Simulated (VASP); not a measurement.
SnSe2, a slab with vacuum:

```
Sn Se
1.0
     3.75991    0.00000    0.00000
    -1.87995    3.25617    0.00000
     0.00000    0.00000   30.53192
Sn Se
1 2
Cartesian
  0.0000 2.1708 9.0000
  1.8800 1.0854 10.7045
  1.8800 1.0854 7.2955
```

Base run:

* Program: VASP 6.6.1
* Functional: r2SCAN
* Potentials or basis: VASP PAW PBE potentials, release 64 (Sn_d, Se)
* Cutoff: 520 eV
* k mesh: 12 × 12 × 1
* Occupations: fermi-dirac, width 0.02 eV
* Spin: no spin polarisation

Its results: band gap on the k mesh 0.30 eV (least direct gap 0.81 eV); largest force 0.013 eV/Å.

The run is repeated on the same cell with these changes: functional from r2SCAN to PBE. What comes out?

Band gap on the k mesh 0.05 eV (least direct gap 0.55 eV); largest force 0.308 eV/Å.

Caveats: semilocal functionals underestimate gaps, and a narrow one can read as zero; spin-orbit coupling is left out, which moves the levels of the heavy elements; the PAW data sets were made with another functional, which shifts forces and pressure a little (at least some runs).

A k mesh can miss the band edges.

Wall time of the runs with 3 atoms in the input: PBE single point, 6.7 min; r2SCAN single point, 19 min. They ran on one MPI rank of Intel Xeon Platinum 8259CL (Skylake/Cascade Lake). Launch command: `mpirun -np 1 vasp_std > vasp.out`. Each time covers all that its run computed. The hosts were shared with other jobs, which can slow a run.
